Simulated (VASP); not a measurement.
MgS, 2 atoms in the cell. Symmetry: Immm, No. 71, orthorhombic system. The conventional cell has a = 3.628 Å, b = 3.674 Å, c = 5.195 Å, α = 90.00°, β = 90.00°, γ = 90.00°. Within 3.4 Å of Mg (site symmetry mmm) lie 6 S at 2.58 to 2.60 Å. S (site symmetry mmm) has 6 Mg at 2.58 to 2.60 Å within 3.4 Å.  This cell differs from its parent crystal: strained cell.

| Item | Value |
| --- | --- |
| Program | VASP 6.6.1 |
| Task | relaxation of the atoms |
| Functional | PBEsol |
| Potentials or basis | VASP PAW PBE potentials, release 64 (Mg, S) |
| Cutoff | 520 eV |
| k mesh | 6 × 6 × 6 |
| Occupations | gaussian, width 0.02 eV |
| Spin | no spin polarisation |
| Dipole correction | no |
| Further INCAR settings | ALGO = Normal; EDIFF = 1e-07; IBRION = 2; EDIFFG = -0.002; NSW = 60 |

Potentials or basis: VASP PAW PBE potentials, release 64 (Mg, S).

Launch:

```sh
$ cat potpaw_PBE.64/Mg/POTCAR potpaw_PBE.64/S/POTCAR > POTCAR
$ mpirun -np 1 vasp_std > vasp.out
```

Hardware: 1 thread of Intel Xeon 8481C, with other jobs on the host.

Task: Estimate the wall time of this run.

Result: It took 20 s on 1 thread of Intel Xeon 8481C, on a shared host, peak memory 0.16 GiB. Counts: scf iterations 13, k points 46, ion steps 1.
